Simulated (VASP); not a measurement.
Input of a VASP 6.6.1 run:

The input INCAR:

```
SYSTEM = SiC
  PREC = Accurate
  ENCUT = 600
  EDIFF = 1E-6
  ISMEAR = 0
  SIGMA = 0.02
  LREAL = .False.
  LASPH = .True.
  NELM = 120
  ALGO = Normal
  ISIF = 2
  LWAVE = .False.
  LCHARG = .False.
  GGA = PE
  NBANDS = 16
  GGA_COMPAT = .False.
```

KPOINTS

```
regular mesh
0
Gamma
  12 12 6
  0 0 0
```

Contents of POSCAR:

```
SiC
1.0
    3.1907344108      0.0000000000      0.0000000000
   -1.5953672054      2.7632570565      0.0000000000
    0.0000000000      0.0000000000      5.2410336019
Si C
2 2
Direct
    0.3333333333      0.6666666667      0.0045253921
    0.6666666667      0.3333333333      0.5045253921
    0.3333333333      0.6666666667      0.3804746079
    0.6666666667      0.3333333333      0.8804746079
```

Potentials or basis: VASP PAW PBE potentials, release 64 (Si, C).

Command:

```sh
$ cat potpaw_PBE.64/Si/POTCAR potpaw_PBE.64/C/POTCAR > POTCAR
$ mpirun -np 1 vasp_std > vasp.out
```

Q: Estimate the largest force.

A: 0.005 eV/Å.

Q: What does it give for the band gap on the k mesh?

A: 2.46 eV (least direct gap 3.76 eV).

Q: Predict the pressure.

A: -16.9 GPa.

Forces on the atoms (eV/Å):
```
Si   0.000  0.000 -0.005
Si   0.000  0.000 -0.005
C    0.000  0.000  0.005
C    0.000  0.000  0.005
```

Caveat: the cell stands under tension. A k mesh can miss the band edges.

The PBE single point behind this (4 atoms in its input) took 50 s of wall time on one MPI rank of Intel Xeon 8481C. The host was shared with other jobs, which can slow a run.
